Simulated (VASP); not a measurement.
# NaP2 (P-1) in VASP: relaxation of cell and atoms with PBE+D3(BJ)

Aim: the relaxation of cell and atoms of NaP2 with PBE+D3(BJ).

Everything below comes from runs of VASP 6.6.1. Logs are shortened: lines on timing, memory, paths and dates and some standing lists are left out, and cuts for length are marked.

### 1 The cell of the first run

The typed cell holds 6 atoms: a = 3.281 Å, b = 5.631 Å, c = 6.948 Å, α = 98.21°, β = 93.28°, γ = 104.49°.

### 2 Relaxation of cell and atoms, PBE+D3(BJ)

The input, INCAR:

```
SYSTEM = NaP2
ALGO = Normal ; EDIFF = 1E-6
EDIFFG = -0.01 ; ENCUT = 600
GGA = PE ; IBRION = 2
ISIF = 3 ; ISMEAR = 0
IVDW = 12 ; LASPH = .TRUE.
LCHARG = .FALSE. ; LREAL = .FALSE.
LWAVE = .FALSE. ; NELM = 80
NSW = 100 ; PREC = Accurate
SIGMA = 0.02
```

The input, KPOINTS:

```
k-points
0
G
  8 6 4
  0 0 0
```

The input, POSCAR:

```
NaP2
1.0
    3.2812696928      0.0000000000      0.0000000000
   -1.4084319369      5.4517927501      0.0000000000
   -0.3970267765     -1.1274864546      6.8442085592
Na P
2 4
Direct
    0.1193823779      0.7888645110      0.1735042907
    0.8806176221      0.2111354890      0.8264957093
    0.6099992688      0.6760825509      0.7846606173
    0.9055232563      0.3023651881      0.4248330913
    0.3900007312      0.3239174491      0.2153393827
    0.0944767437      0.6976348119      0.5751669087
```

Potentials or basis: VASP PAW PBE potentials, release 64 (Na_pv, P).

Run with:

```sh
> cat potpaw_PBE.64/Na_pv/POTCAR potpaw_PBE.64/P/POTCAR > POTCAR
> mpirun -np 1 vasp_std > vasp.out
```

OUTCAR:

```text
SYSTEM = NaP2
   EDIFF = 1E-6
   EDIFFG = -0.01
   ENCUT = 600
   GGA = PE
   IBRION = 2
   ISIF = 3
   ISMEAR = 0
   IVDW = 12
   LASPH = .TRUE.
   LREAL = .FALSE.
   NELM = 80
   NSW = 100
   PREC = Accurate
 IVDW          = 12

 ion  position               nearest neighbor table
   1  0.119  0.789  0.174-
   2  0.881  0.211  0.826-
   3  0.610  0.676  0.785-   6 2.21   6 2.21
   4  0.906  0.302  0.425-   5 2.21   5 2.21   6 2.24
   5  0.390  0.324  0.215-   4 2.21   4 2.21
   6  0.094  0.698  0.575-   3 2.21   3 2.21   4 2.24

  LATTYP: Found a triclinic cell.
 ALAT       =     5.7645091248
 B/A-ratio  =     2.0702506077
 C/A-ratio  =     0.5692192729
 COS(alpha) =     0.0056459832
 COS(beta)  =     0.3248911079
 COS(gamma) =     0.7765767713

  Lattice vectors:

 A1 = (   1.8728377559,   5.4517927501,   0.0000000000)
 A2 = (   0.0673790425,   9.7760990456,   6.8442085592)
 A3 = (   3.2812696928,   0.0000000000,   0.0000000000)

Analysis of symmetry for initial positions (statically):
=====================================================================
 Subroutine PRICEL returns:
 Original cell was already a primitive cell.

 Routine SETGRP: Setting up the symmetry group for a
 triclinic supercell.

 Subroutine GETGRP returns: Found  2 space group operations
 (whereof  2 operations were pure point group operations)
 out of a pool of  2 trial point group operations.

The static configuration has the point symmetry S_2 .

Analysis of symmetry for dynamics (positions and initial velocities):
=====================================================================
 Subroutine PRICEL returns:
 Original cell was already a primitive cell.

 Routine SETGRP: Setting up the symmetry group for a
 triclinic supercell.

 Subroutine GETGRP returns: Found  2 space group operations
 (whereof  2 operations were pure point group operations)
 out of a pool of  2 trial point group operations.

The dynamic configuration has the point symmetry S_2 .

 Subroutine INISYM returns: Found  2 space group operations
 (whereof  2 operations are pure point group operations),
 and found     1 'primitive' translations

----------------------------------------------------------------------------------------

                                     Primitive cell

  volume of cell :     122.4347

  direct lattice vectors                    reciprocal lattice vectors
     3.281269693  0.000000000  0.000000000     0.304760076  0.078732601  0.030648957
    -1.408431937  5.451792750  0.000000000     0.000000000  0.183425902  0.030216820
    -0.397026777 -1.127486455  6.844208559     0.000000000  0.000000000  0.146108932

  length of vectors
     3.281269693  5.630783668  6.947808775     0.316254462  0.185898138  0.146108932

  position of ions in fractional coordinates (direct lattice)
     0.119382378  0.788864511  0.173504291
     0.880617622  0.211135489  0.826495709
     0.609999269  0.676082551  0.784660617
     0.905523256  0.302365188  0.424833091
     0.390000731  0.323917449  0.215339383
     0.094476744  0.697634812  0.575166909

  ion indices of the primitive-cell ions
   primitive index   ion index
                 1           1
                 2           2
                 3           3
                 4           4
                 5           5
                 6           6

----------------------------------------------------------------------------------------

 KPOINTS: k-points

Automatic generation of k-mesh.
 Grid dimensions read from file:
 generate k-points for:    8    6    4

 Generating k-lattice:

  Cartesian coordinates                     Fractional coordinates (reciprocal lattice)
     0.038095009  0.009841575  0.003831120     0.125000000  0.000000000  0.000000000
     0.000000000  0.030570984  0.005036137     0.000000000  0.166666667 -0.000000000
     0.000000000  0.000000000  0.036527233     0.000000000  0.000000000  0.250000000

  Length of vectors
     0.039531808  0.030983023  0.036527233

  Shift w.r.t. Gamma in fractional coordinates (k-lattice)
     0.000000000  0.000000000  0.000000000

 Subroutine IBZKPT returns following result:
 ===========================================

 Found    100 irreducible k-points:

 Following reciprocal coordinates:
            Coordinates               Weight
  0.000000  0.000000  0.000000      1.000000
  0.125000  0.000000  0.000000      2.000000
  0.250000  0.000000  0.000000      2.000000
  0.375000  0.000000  0.000000      2.000000
  0.500000  0.000000  0.000000      1.000000
  0.000000  0.166667  0.000000      2.000000
[... 16 lines left out ...]
  0.125000  0.500000  0.000000      2.000000
  0.250000  0.500000  0.000000      2.000000
 [... further k-points ...]
   k-points           NKPTS =    100   k-points in BZ     NKDIM =    100   number of bands    NBANDS=     21
   number of dos      NEDOS =    301   number of ions     NIONS =      6
   total plane-waves  NPLWV =  75264
   dimension x,y,z NGX =    28 NGY =   48 NGZ =   56
   dimension x,y,z NGXF=    56 NGYF=   96 NGZF=  112
   ions per type =               2   4
   NGX,Y,Z   is equivalent  to a cutoff of  14.19, 14.17, 13.40 a.u.
   NGXF,Y,Z  is equivalent  to a cutoff of  28.37, 28.34, 26.80 a.u.
 SYSTEM =  NaP2
   PREC   = accura    normal or accurate (medium, high low for compatibility)
   ISTART =      0    job   : 0-new  1-cont  2-samecut
   ICHARG =      2    charge: 1-file 2-atom 10-const
   ISPIN  =      1    spin polarized calculation?
   LNONCOLLINEAR =      F non collinear calculations
   LSORBIT =      F    spin-orbit coupling
   LASPH  =      T    aspherical Exc in radial PAW
   ENCUT  =  600.0 eV  44.10 Ry    6.64 a.u.   6.55 11.25 13.88*2*pi/ulx,y,z
   NELM   =     80;   NELMIN=  2; NELMDL= -5     # of ELM steps
   EDIFF  = 0.1E-05   stopping-criterion for ELM
   LREAL  =      F    real-space projection
   EDIFFG = -.1E-01   stopping-criterion for IOM
   NSW    =    100    number of steps for IOM
   IBRION =      2    ionic relax: 0-MD 1-quasi-New 2-CG
   NFREE  =      1    steps in history (QN), initial steepest desc. (CG)
   ISIF   =      3    stress and relaxation
   ISYM   =      2    0-nonsym 1-usesym 2-fastsym
   POTIM  = 0.5000    time-step for ionic-motion
   TEBEG  =    0.0;   TEEND  =   0.0 temperature during run
   PSTRESS=    0.0 pullay stress
   NELECT =      34.0000    total number of electrons
   NUPDOWN=      -1.0000    fix difference up-down
   EMIN   =  10.00;   EMAX   =-10.00  energy-range for DOS
   EFERMI =   0.00;   METHOD = LEGACY
   ISMEAR =     0;   SIGMA  =   0.02  broadening in eV -4-tet -1-fermi 0-gaus
   EFERMI_NEDOS =   21; number of points for ismear=-14 and -15
   IALGO  =     38    algorithm
   IMIX   =      4    mixing-type and parameters
     AMIX     =   0.40;   BMIX     =  1.00
     AMIX_MAG =   1.60;   BMIX_MAG =  1.00
  volume/ion in A,a.u.               =      20.41       137.71
  Fermi-wavevector in a.u.,A,eV,Ry     =   1.068070  2.018359 15.521160  1.140773
  Thomas-Fermi vector in A             =   2.203706
   LORBIT       =      0    0 simple, 1 ext, 2 COOP (PROOUT), +10 PAW based schemes
   GGA     = PE    functional components
   LHFCALC =     F    Hartree Fock is set to
   AEXX    =    0.0000 exact exchange contribution
   IVDW    =    12    specifies the selected vdW correction
   LEPSILON=     F    determine dielectric tensor
   LRPA    =     F    only Hartree local field effects (RPA)
 conjugate gradient relaxation of ions
 non-spin polarized calculation
 Gauss-broadening in eV      SIGMA  =   0.02
  energy-cutoff  :      600.00
  volume of cell :      122.43
 maximum number of plane-waves:      4112
 NGX is ok and might be reduce to    28

--------------------------------------- Ionic step        1  -------------------------------------------

 number of electron      33.9999993 magnetization

 Free energy of the ion-electron system (eV)
  ---------------------------------------------------
  ext. energy  EPLUGINS =         0.00000000
  ---------------------------------------------------
  free energy    TOTEN  =       -25.96516868 eV

  energy without entropy =      -25.96516868  energy(sigma->0) =      -25.96516868

------------------------ aborting loop because EDIFF is reached ----------------------------------------

 Edisp (eV)   -1.86688

 E8    (eV) :    -0.7697

  FORCE on cell =-STRESS in cart. coord.  units (eV):
  Direction    XX          YY          ZZ          XY          YZ          ZX
  --------------------------------------------------------------------------------------
  -------------------------------------------------------------------------------------
  Total      -0.21513     0.02650     0.07599    -0.00204     0.06617    -0.02129
  in kB      -2.81521     0.34677     0.99437    -0.02674     0.86590    -0.27866
  external pressure =       -0.49 kB  Pullay stress =        0.00 kB

 VOLUME and BASIS-vectors are now :
 -----------------------------------------------------------------------------
  energy-cutoff  :      600.00
  volume of cell :      122.43
      direct lattice vectors                 reciprocal lattice vectors
     3.281269693  0.000000000  0.000000000     0.304760076  0.078732601  0.030648957
    -1.408431937  5.451792750  0.000000000     0.000000000  0.183425902  0.030216820
    -0.397026777 -1.127486455  6.844208559     0.000000000  0.000000000  0.146108932
[... 309 lines left out ...]
 POSITION                                       TOTAL-FORCE (eV/Angst)
 -----------------------------------------------------------------------------------
     -0.78499      4.10801      1.19835         0.002832     -0.002844     -0.001779
      2.25439      0.22518      5.67203        -0.002832      0.002844      0.001779
      0.73370      2.81085      5.38567         0.002823     -0.002297     -0.002841
      2.37154      1.17417      2.91848         0.000512     -0.018261      0.002860
      0.73569      1.52234      1.48470        -0.002823      0.002297      0.002841
     -0.90214      3.15902      3.95190        -0.000512      0.018261     -0.002860
 -----------------------------------------------------------------------------------
    total drift:                                0.000000     -0.000000      0.000000

  FREE ENERGIE OF THE ION-ELECTRON SYSTEM (eV)
  ---------------------------------------------------
  free  energy   TOTEN  =       -27.8327098783 eV

  energy  without entropy=      -27.8327098783  energy(sigma->0) =      -27.83270988

--------------------------------------- Ionic step        9  -------------------------------------------

 number of electron      33.9999995 magnetization

 Free energy of the ion-electron system (eV)
  ---------------------------------------------------
  ext. energy  EPLUGINS =         0.00000000
  ---------------------------------------------------
  free energy    TOTEN  =       -25.96833372 eV

  energy without entropy =      -25.96833372  energy(sigma->0) =      -25.96833372

 E-fermi :   4.3401     XC(G=0):  -8.9657

 val. band max:        4.2445703865   @ k =   0.0000   0.5000   0.0000
 cond. band min:       5.1241317066   @ k =  -0.3750   0.1667  -0.0000
 fundamental gap:      0.8795613201
 Fermi energy:         4.3401317110

 k-point     1 :       0.0000    0.0000    0.0000
  band No.  band energies     occupation
      1     -19.9133      2.00000
      2     -19.9058      2.00000
      3     -19.9014      2.00000
      4     -19.8988      2.00000
      5     -19.8882      2.00000
      6     -19.8771      2.00000
[... 13 lines left out ...]
     20       6.6406      0.00000
     21       8.0106      0.00000
[... 529 lines left out ...]
 k-point    24 :       0.2500    0.5000    0.0000
  band No.  band energies     occupation
      1     -19.9376      2.00000
      2     -19.9362      2.00000
      3     -19.9075      2.00000
      4     -19.9000      2.00000
      5     -19.8803      2.00000
      6     -19.8763      2.00000
[... 13 lines left out ...]
     20       7.2280      0.00000
     21       8.3944      0.00000

 [... further k-points ...]

------------------------ aborting loop because EDIFF is reached ----------------------------------------

 Edisp (eV)   -1.86441

 E8    (eV) :    -0.7687

  FORCE on cell =-STRESS in cart. coord.  units (eV):
  Direction    XX          YY          ZZ          XY          YZ          ZX
  --------------------------------------------------------------------------------------
  -------------------------------------------------------------------------------------
  Total      -0.01209    -0.00211    -0.00225     0.00338     0.01040    -0.00484
  in kB      -0.15800    -0.02759    -0.02943     0.04411     0.13595    -0.06329
  external pressure =       -0.07 kB  Pullay stress =        0.00 kB

 VOLUME and BASIS-vectors are now :
 -----------------------------------------------------------------------------
  energy-cutoff  :      600.00
  volume of cell :      122.62
      direct lattice vectors                 reciprocal lattice vectors
     3.274784576 -0.000274564 -0.001896028     0.305387916  0.078700687  0.030606029
    -1.406106208  5.452727527  0.008966873     0.000032651  0.183353800  0.029843090
    -0.400111622 -1.117388292  6.865591224     0.000084294 -0.000217737  0.145623355

 POSITION                                       TOTAL-FORCE (eV/Angst)
 -----------------------------------------------------------------------------------
     -0.78437      4.10840      1.20020         0.003336     -0.002651     -0.004901
      2.25294      0.22667      5.67246        -0.003336      0.002651      0.004901
      0.73323      2.81250      5.38600         0.003022      0.001186      0.003240
      2.37144      1.17412      2.92006        -0.000447     -0.002854      0.004004
      0.73534      1.52256      1.48666        -0.003022     -0.001186     -0.003240
     -0.90287      3.16095      3.95260         0.000447      0.002854     -0.004004
 -----------------------------------------------------------------------------------
    total drift:                                0.000000     -0.000000      0.000000

  FREE ENERGIE OF THE ION-ELECTRON SYSTEM (eV)
  ---------------------------------------------------
  free  energy   TOTEN  =       -27.8327438127 eV

  energy  without entropy=      -27.8327438127  energy(sigma->0) =      -27.83274381

 reached required accuracy - stopping structural energy minimisation
```

Run time: 23 min. Hardware: 1 thread of Oxide Virtual Turin-like, shared host; peak memory 0.41 GiB.

Results:

```
Free energy                           : -27.8327 eV
Relaxed volume                        : 20.44 Å³/atom
Relaxed cell                          : a = 3.275 Å, b = 5.631 Å, c = 6.967 Å, α = 98.01°, β = 93.32°, γ = 104.46°
Space group after relaxing (to 0.1 Å) : P-1 (No. 2)
Energy gained by relaxing             : 0.1 meV/atom
Ionic steps                           : 9
Pressure after relaxing               : 0.0 GPa
Largest force after relaxing          : 0.006 eV/Å
Band gap on the k mesh                : 0.88 eV (least direct gap 1.64 eV)
Dispersion energy per atom            : -0.311 eV
```

Forces in eV/Å, atoms in the order of the input:
```
Na   0.003 -0.003 -0.005
Na  -0.003  0.003  0.005
P    0.003  0.001  0.003
P    0.000 -0.003  0.004
P   -0.003 -0.001 -0.003
P    0.000  0.003 -0.004
```

The path:
```
step  energy change (eV)  largest force (eV/Å)  pressure (GPa)  volume (Å³)
   1              0.0000                0.0387           -0.05       122.43
   2             -0.0004                0.0287            0.10       122.32
   3             -0.0004                0.0237            0.09       122.33
   4             -0.0005                0.0121            0.01       122.49
   5             -0.0006                0.0140            0.00       122.53
   6             -0.0006                0.0118            0.00       122.54
   7             -0.0006                0.0242            0.00       122.58
   8             -0.0007                0.0185            0.02       122.59
   9             -0.0007                0.0065           -0.01       122.62
```

Final structure:
```yaml
crystal:
  lattice:
    - [3.27478, -0.00027, -0.00190]
    - [-1.40611, 5.45273, 0.00897]
    - [-0.40011, -1.11739, 6.86559]
  atoms:
    - { symbol: Na, position: [0.12053, 0.78908, 0.17382] }
    - { symbol: Na, position: [0.87947, 0.21092, 0.82618] }
    - { symbol: P, position: [0.61011, 0.67644, 0.78378] }
    - { symbol: P, position: [0.90598, 0.30250, 0.42517] }
    - { symbol: P, position: [0.38989, 0.32356, 0.21622] }
    - { symbol: P, position: [0.09402, 0.69750, 0.57483] }
```

Levels at points of the mesh, in eV from the valence-band top:
```csv
k point,band 13,band 14,band 15,band 16,band 17,band 18,band 19,band 20,band 21
"(0.00, 0.00, 0.00)",-2.89,-2.86,-1.97,-1.13,-0.96,1.66,1.72,2.40,3.77
"(0.50, 0.00, 0.00)",-4.08,-3.23,-2.23,-1.59,-1.28,1.14,1.53,2.63,3.09
"(0.00, 0.50, 0.00)",-2.93,-1.92,-1.43,-0.92,0.00,1.64,2.14,2.42,3.64
"(0.50, 0.50, 0.00)",-4.27,-3.20,-2.04,-1.70,-1.28,1.36,1.63,2.56,3.22
"(0.00, 0.00, 0.50)",-2.89,-1.97,-1.87,-1.56,-0.54,1.28,1.90,2.87,2.90
"(0.50, 0.00, 0.50)",-4.12,-3.83,-2.24,-1.31,-0.96,1.28,2.21,2.52,2.83
"(0.00, 0.50, 0.50)",-2.92,-1.96,-1.93,-1.84,-0.24,1.75,1.97,2.60,3.84
"(0.50, 0.50, 0.50)",-4.03,-3.89,-1.95,-1.34,-1.11,1.09,2.21,2.37,3.01
```

A k mesh can miss the band edges.
